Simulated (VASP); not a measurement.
Here is a VASP 6.6.1 calculation.

Contents of INCAR:

```
SYSTEM = Zr3H
ALGO = Normal
EDIFF = 1E-6
ENCUT = 500
GGA = PE
GGA_COMPAT = .FALSE.
ISIF = 2
ISMEAR = 0
LASPH = .TRUE.
LCHARG = .FALSE.
LREAL = .FALSE.
LWAVE = .FALSE.
NBANDS = 26
NELM = 120
PREC = Accurate
SIGMA = 0.1
```

Contents of KPOINTS:

```
k-points
0
G
  6 6 2
  0 0 0
```

File POSCAR:

```
Zr3H
1.0
    3.2567752043      0.0000000000      0.0000000000
   -1.6283876021      2.8204500613      0.0000000000
    0.0000000000      0.0000000000      8.0409579400
Zr H
3 1
Direct
    0.0000000000      0.0000000000      0.9901969271
    0.3333333333      0.6666666667      0.3460390551
    0.6666666667      0.3333333333      0.6683542227
    0.0000000000      0.0000000000      0.2454097952
```

Potentials or basis: VASP PAW PBE potentials, release 64 (Zr_sv, H).

Launch:

```sh
$ cat potpaw_PBE.64/Zr_sv/POTCAR potpaw_PBE.64/H/POTCAR > POTCAR
$ mpirun -np 1 vasp_std > vasp.out
```

Task: Estimate the largest force.

Result: 0.118 eV/Å.

Task: What does it give for the band gap on the k mesh?

Result: Zero (an odd number of electrons rules out a gap without spin polarisation).

Forces on the atoms (eV/Å):
```
Zr   0.000  0.000  0.118
Zr   0.000  0.000  0.013
Zr   0.000  0.000 -0.092
H    0.000  0.000 -0.038
```

Caveat: the k points lie up to 0.39 Å⁻¹ apart, too coarse for converged energies and pressures of a metal.

Run time: the PBE single point behind this (4 atoms in its input) took 24 s on one MPI rank of Intel Xeon 8481C. The host was shared with other jobs.
